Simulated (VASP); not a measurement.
# MnO (Fm-3m) in VASP: a series of runs

MnO is run at these levels: r2SCAN; tasks: single point.

Program: VASP 6.6.1. These are calculated values, not measurements. Logs are shortened: lines on timing, memory, paths and dates and some standing lists are left out, and cuts for length are marked.

### Step 1. The cell of the first run

The structure is cubic, space group Fm-3m (No. 225). The conventional cell has a = 4.450 Å, b = 4.450 Å, c = 4.450 Å, α = 90.00°, β = 90.00°, γ = 90.00°. Within 2.9 Å of Mn (site symmetry m-3m) lie 6 O at 2.23 Å. Within 2.9 Å of O (site symmetry m-3m) lie 6 Mn at 2.23 Å.

### Step 2. Single point, r2SCAN

POSCAR

```
MnO
1.0
    0.0000000000      2.2252395987      2.2252395987
    2.2252395987      0.0000000000      2.2252395987
    2.2252395987      2.2252395987      0.0000000000
Mn O
1 1
Direct
    0.0000000000      0.0000000000      0.0000000000
    0.5000000000      0.5000000000      0.5000000000
```

INCAR.step1

```
PREC     = Accurate       # precision mode
ENCUT    = 520            # plane-wave cutoff, eV
ISMEAR   = 0              # smearing method
SIGMA    = 0.05           # smearing width, eV
LREAL    = F              # projectors in reciprocal space
LASPH    = T              # aspherical terms in the spheres
NELM     = 100            # most SCF steps
NBANDS   = 16             # bands
GGA      = PE             # functional
ALGO     = Normal         # electronic algorithm
EDIFF    = 1E-4           # SCF threshold, eV
LWAVE    = T              # write WAVECAR
LCHARG   = F              # write CHGCAR
```

INCAR.step2

```
PREC     = Accurate       # precision mode
ENCUT    = 520            # plane-wave cutoff, eV
EDIFF    = 1E-7           # SCF threshold, eV
ISMEAR   = 0              # smearing method
SIGMA    = 0.05           # smearing width, eV
LREAL    = F              # projectors in reciprocal space
LASPH    = T              # aspherical terms in the spheres
NELM     = 100            # most SCF steps
ALGO     = Normal         # electronic algorithm
ISIF     = 2              # what is computed and relaxed
LWAVE    = F              # write WAVECAR
LCHARG   = F              # write CHGCAR
METAGGA  = R2SCAN         # meta-GGA
LMIXTAU  = T            
NBANDS   = 16             # bands
ISTART   = 1
```

KPOINTS

```
regular mesh
0
Gamma
  14 14 14
```

Potentials or basis: VASP PAW PBE potentials, release 64 (Mn_pv, O).

Command:

```sh
cat potpaw_PBE.64/Mn_pv/POTCAR potpaw_PBE.64/O/POTCAR > POTCAR
cp INCAR.step1 INCAR
mpirun -np 1 vasp_std > vasp.out
cp INCAR.step2 INCAR
mpirun -np 1 vasp_std > vasp.out
```

OUTCAR:

```text
PREC = Accurate
   ENCUT = 520
   EDIFF = 1E-7
   ISMEAR = 0
   LREAL = F
   LASPH = T
   NELM = 100
   ISIF = 2
   METAGGA = R2SCAN
   ISTART = 1

 ion  position               nearest neighbor table
   1  0.000  0.000  0.000-   2 2.23   2 2.23   2 2.23   2 2.23   2 2.23   2 2.23
   2  0.500  0.500  0.500-   1 2.23   1 2.23   1 2.23   1 2.23   1 2.23   1 2.23

  LATTYP: Found a face centered cubic cell.
 ALAT       =     4.4504791974

  Lattice vectors:

 A1 = (   0.0000000000,   2.2252395987,   2.2252395987)
 A2 = (   2.2252395987,   0.0000000000,   2.2252395987)
 A3 = (   2.2252395987,   2.2252395987,   0.0000000000)

Analysis of symmetry for initial positions (statically):
=====================================================================
 Subroutine PRICEL returns:
 Original cell was already a primitive cell.

 Routine SETGRP: Setting up the symmetry group for a
 face centered cubic supercell.

 Subroutine GETGRP returns: Found 48 space group operations
 (whereof 48 operations were pure point group operations)
 out of a pool of 48 trial point group operations.

The static configuration has the point symmetry O_h .

Analysis of symmetry for dynamics (positions and initial velocities):
=====================================================================
 Subroutine PRICEL returns:
 Original cell was already a primitive cell.

 Routine SETGRP: Setting up the symmetry group for a
 face centered cubic supercell.

 Subroutine GETGRP returns: Found 48 space group operations
 (whereof 48 operations were pure point group operations)
 out of a pool of 48 trial point group operations.

The dynamic configuration has the point symmetry O_h .

 Subroutine INISYM returns: Found 48 space group operations
 (whereof 48 operations are pure point group operations),
 and found     1 'primitive' translations

----------------------------------------------------------------------------------------

                                     Primitive cell

  volume of cell :      22.0374

  direct lattice vectors                    reciprocal lattice vectors
     0.000000000  2.225239599  2.225239599    -0.224694905  0.224694905  0.224694905
     2.225239599  0.000000000  2.225239599     0.224694905 -0.224694905  0.224694905
     2.225239599  2.225239599  0.000000000     0.224694905  0.224694905 -0.224694905

  length of vectors
[... 81 lines left out ...]
   NELM   =    100;   NELMIN=  2; NELMDL=  0     # of ELM steps
   EDIFF  = 0.1E-06   stopping-criterion for ELM
   LREAL  =      F    real-space projection
   EDIFFG = 0.1E-05   stopping-criterion for IOM
   NSW    =      0    number of steps for IOM
   IBRION =     -1    ionic relax: 0-MD 1-quasi-New 2-CG
   NFREE  =      0    steps in history (QN), initial steepest desc. (CG)
   ISIF   =      2    stress and relaxation
   ISYM   =      2    0-nonsym 1-usesym 2-fastsym
   POTIM  = 0.5000    time-step for ionic-motion
   TEBEG  =    0.0;   TEEND  =   0.0 temperature during run
   PSTRESS=    0.0 pullay stress
   NELECT =      19.0000    total number of electrons
   NUPDOWN=      -1.0000    fix difference up-down
   EMIN   =  10.00;   EMAX   =-10.00  energy-range for DOS
   EFERMI =   0.00;   METHOD = LEGACY
   ISMEAR =     0;   SIGMA  =   0.05  broadening in eV -4-tet -1-fermi 0-gaus
   EFERMI_NEDOS =   21; number of points for ismear=-14 and -15
   IALGO  =     38    algorithm
   IMIX   =      4    mixing-type and parameters
     AMIX     =   0.40;   BMIX     =  1.00
     AMIX_MAG =   1.60;   BMIX_MAG =  1.00
  volume/ion in A,a.u.               =      11.02        74.36
  Fermi-wavevector in a.u.,A,eV,Ry     =   1.558138  2.944454 33.032143  2.427794
  Thomas-Fermi vector in A             =   2.661686
   LORBIT       =      0    0 simple, 1 ext, 2 COOP (PROOUT), +10 PAW based schemes
   METAGGA = R2SCAN    functional components
   LHFCALC =     F    Hartree Fock is set to
   AEXX    =    0.0000 exact exchange contribution
   IVDW    =     0    specifies the selected vdW correction
   LEPSILON=     F    determine dielectric tensor
   LRPA    =     F    only Hartree local field effects (RPA)
 non-spin polarized calculation
 Gauss-broadening in eV      SIGMA  =   0.05
  energy-cutoff  :      520.00
  volume of cell :       22.04
 maximum number of plane-waves:       609
   NGX = 11   NGY = 11   NGZ = 11

 number of electron      18.9999990 magnetization

 Free energy of the ion-electron system (eV)
  ---------------------------------------------------
  ext. energy  EPLUGINS =         0.00000000
  ---------------------------------------------------
  free energy    TOTEN  =       -21.18402926 eV

  energy without entropy =      -21.17201612  energy(sigma->0) =      -21.17802269

 E-fermi :   6.6372     XC(G=0): -12.6378

 val. band max:        6.6346030636   @ k =   0.4286   0.2857   0.0714
 cond. band min:       6.6411302043   @ k =   0.5000   0.0000   0.0000
 fundamental gap:      0.0065271407
 Fermi energy:         6.6372344969

 k-point     1 :       0.0000    0.0000    0.0000
  band No.  band energies     occupation
      1     -42.8762      2.00000
      2     -42.8761      2.00000
      3     -42.8739      2.00000
      4     -14.3111      2.00000
      5       3.0529      2.00000
      6       3.0529      2.00000
[... 433 lines left out ...]
      3     -42.8832      2.00000
      4     -13.8482      2.00000
      5       0.5682      2.00000
      6       2.0353      2.00000
[... 8 lines left out ...]
     15      21.1304      0.00000
     16      22.3918      0.00000

 [... further k-points ...]

------------------------ aborting loop because EDIFF is reached ----------------------------------------

  FORCE on cell =-STRESS in cart. coord.  units (eV):
  Direction    XX          YY          ZZ          XY          YZ          ZX
  --------------------------------------------------------------------------------------
  -------------------------------------------------------------------------------------
  Total       -5.0419795     -5.0419795     -5.0419795     -0.0000000     -0.0000000      0.0000000
  in kB     -366.5652752   -366.5652752   -366.5652752     -0.0000000     -0.0000000      0.0000000
  external PRESSURE =    -366.5652752 kB  Pullay stress =       0.0000000 kB

 VOLUME and BASIS-vectors are now :
 -----------------------------------------------------------------------------
  energy-cutoff  :      520.00
  volume of cell :       22.04
      direct lattice vectors                 reciprocal lattice vectors
     0.000000000  2.225239599  2.225239599    -0.224694905  0.224694905  0.224694905
     2.225239599  0.000000000  2.225239599     0.224694905 -0.224694905  0.224694905
     2.225239599  2.225239599  0.000000000     0.224694905  0.224694905 -0.224694905

 POSITION                                       TOTAL-FORCE (eV/Angst)
 -----------------------------------------------------------------------------------
      0.00000      0.00000      0.00000         0.000000      0.000000      0.000000
      2.22524      2.22524      2.22524        -0.000000     -0.000000     -0.000000
 -----------------------------------------------------------------------------------
    total drift:                                0.000000     -0.000000     -0.000000

  FREE ENERGIE OF THE ION-ELECTRON SYSTEM (eV)
  ---------------------------------------------------
  free  energy   TOTEN  =       -21.1840292608 eV

  energy  without entropy=      -21.1720161179  energy(sigma->0) =      -21.17802269
```

OSZICAR.step1:

```text
N       E                     dE             d eps       ncg     rms          rms(c)
DAV:   1     0.154669566081E+03    0.15467E+03   -0.11104E+04  3344   0.140E+03
DAV:   2    -0.104710710433E+02   -0.16514E+03   -0.15814E+03  3712   0.368E+02
DAV:   3    -0.171247229606E+02   -0.66537E+01   -0.65985E+01  3552   0.805E+01
DAV:   4    -0.171795178339E+02   -0.54795E-01   -0.54790E-01  3768   0.767E+00
DAV:   5    -0.171802780315E+02   -0.76020E-03   -0.76020E-03  3584   0.887E-01    0.142E+01
DAV:   6    -0.175716517278E+02   -0.39137E+00   -0.29116E+01  3808   0.601E+01    0.216E+01
DAV:   7    -0.143487623005E+02    0.32229E+01   -0.25708E+01  3608   0.489E+01    0.482E+00
DAV:   8    -0.142181171054E+02    0.13065E+00   -0.79022E-01  3344   0.861E+00    0.179E+00
DAV:   9    -0.142325319555E+02   -0.14415E-01   -0.10483E-01  3520   0.273E+00    0.891E-01
DAV:  10    -0.142258225584E+02    0.67094E-02   -0.86025E-03  3464   0.112E+00    0.497E-01
DAV:  11    -0.142238992929E+02    0.19233E-02   -0.64934E-03  4152   0.755E-01    0.152E-01
DAV:  12    -0.142240110966E+02   -0.11180E-03   -0.13696E-03  3832   0.462E-01    0.195E-01
DAV:  13    -0.142236164949E+02    0.39460E-03   -0.60462E-04  4248   0.275E-01    0.204E-02
DAV:  14    -0.142236184259E+02   -0.19311E-05   -0.60530E-05  1672   0.741E-02
   1 F= -.14223618E+02 E0= -.14218251E+02  d E =-.107346E-01
```

It took 3.2 min on 1 thread of Intel Xeon 8259CL, shared host; peak memory 0.17 GiB.

What came out:

* Free energy: -21.1840 eV
* Pressure: -36.7 GPa
* Band gap on the k mesh: zero (an odd number of electrons rules out a gap without spin polarisation)

Levels at points of the mesh, in eV from the Fermi level:
```tsv
k point	band 8	band 9	band 10	band 11	band 12	band 13
(0.00, 0.00, 0.00)	-1.17	-1.17	-1.17	0.28	0.29	1.12
(0.50, 0.00, 0.00)	-0.19	-0.19	0.00	2.57	2.57	5.21
(0.50, 0.50, 0.00)	-2.26	0.09	0.09	0.78	1.03	7.12
```

Caveat: the cell stands under tension; the PAW data sets were made with another functional, which shifts forces and pressure a little; an odd number of electrons without spin polarisation forces a metal; a magnetic or distorted state may lie lower; the run has no spin polarisation; semilocal functionals often make such compounds metallic where correlation or magnetic order opens a gap, which also shifts bond lengths.

### Step 3. Single point, r2SCAN, collinear spin, ferromagnetic start (11.02 Å³/atom)

POSCAR is that of step 2.

INCAR.step1

```
PREC = Accurate ; ENCUT = 520
ISMEAR = 0 ; SIGMA = 0.05
LREAL = F ; LASPH = T
NELM = 150 ; ISPIN = 2
MAGMOM = 4.69 0 ; LMAXMIX = 4
NBANDS = 20 ; GGA = PE
ALGO = Normal ; EDIFF = 1E-4
LWAVE = T ; LCHARG = F
```

INCAR.step2

```
PREC = Accurate ; ENCUT = 520
EDIFF = 1E-7 ; ISMEAR = 0
SIGMA = 0.05 ; LREAL = F
LASPH = T ; NELM = 150
ALGO = Normal ; ISIF = 2
LWAVE = F ; LCHARG = T
ISPIN = 2 ; MAGMOM = 4.69 0
LORBIT = 11 ; LMAXMIX = 4
METAGGA = R2SCAN ; LMIXTAU = T
LELF = T ; LVHAR = T
NBANDS = 20 ; ISTART = 1
```

KPOINTS is that of step 2.

Potentials or basis: VASP PAW PBE potentials, release 64 (Mn_pv, O).

Command:

```sh
cat potpaw_PBE.64/Mn_pv/POTCAR potpaw_PBE.64/O/POTCAR > POTCAR
cp INCAR.step1 INCAR
mpirun -np 1 vasp_std > vasp.out
cp INCAR.step2 INCAR
mpirun -np 1 vasp_std > vasp.out
```

Run time: 6.2 min. Hardware: 1 thread of Intel Xeon 8259CL, shared host; peak memory 0.21 GiB.

It converged, with:

* Free energy: -24.4858 eV
* Pressure: 0.2 GPa
* Band gap on the k mesh: zero (filled and empty bands overlap)
* Net moment: 5.00 μB per cell
* Site moments: Mn +4.54; O +0.23 μB
* Valence electrons inside the program's atomic spheres: Mn 11.34; O 5.03

Levels at points of the mesh, in eV from the Fermi level:
Spin up:
```tsv
k point	band 10	band 11	band 12	band 13	band 14	band 15
(0.00, 0.00, 0.00)	-3.59	-3.10	-3.10	-0.15	14.66	16.97
(0.50, 0.00, 0.00)	-2.23	-0.06	-0.06	4.01	8.32	12.56
(0.50, 0.50, 0.00)	-2.49	-2.49	-2.35	5.48	8.51	10.86
```
Spin down:
| k point | band 4 | band 5 | band 6 | band 7 | band 8 | band 9 | band 10 | band 11 |
| --- | --- | --- | --- | --- | --- | --- | --- | --- |
| (0.00, 0.00, 0.00) | -20.73 | -3.29 | -3.29 | -3.29 | 1.62 | 1.87 | 1.87 | 1.87 |
| (0.50, 0.00, 0.00) | -19.77 | -7.35 | -4.73 | -4.73 | 3.11 | 3.22 | 3.22 | 4.90 |
| (0.50, 0.50, 0.00) | -19.80 | -6.45 | -4.31 | -4.31 | 0.13 | 3.19 | 3.37 | 3.70 |

Caveat: the PAW data sets were made with another functional, which shifts forces and pressure a little; a cell with one magnetic atom can't hold antiferromagnetic order, which such compounds often take; semilocal functionals often make such compounds metallic where correlation or magnetic order opens a gap, which also shifts bond lengths.

The gap in the log of VASP goes by the Fermi energy; the results here count the filled bands.